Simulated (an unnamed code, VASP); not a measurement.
# Mn: VASP beside the unnamed code

```
CELL_PARAMETERS angstrom
1.81000 1.81000 0.00000
-1.81000 1.81000 0.00000
0.00000 0.00000 3.62000
ATOMIC_POSITIONS crystal
Mn 0.00000 0.00000 0.00000
Mn 0.50000 0.50000 0.50000
```

Alike in both runs: task single point; functional PBE; k mesh 8 × 8 × 6; collinear spin.

|  | VASP | unnamed code |
| --- | --- | --- |
| version | VASP 6.6.1 | unnamed-code development build |
| potentials or method | VASP PAW PBE potentials, release 64 (Mn_pv), cutoff 500 eV | PAW hard, scalar-relativistic |
| occupations | fermi-dirac, width 0.1 eV | fermi-dirac |

|  | VASP | unnamed code | unnamed code less VASP |
| --- | --- | --- | --- |
| net moment per atom (μB) | 0.00 | 0.00 | 0.000 |
| size of the moment on the site where the two differ most (μB) | 2.03 | 1.97 | -0.066 |

Site moments also hang on the region over which each program counts them. The unnamed code's warnings: stability check not made.
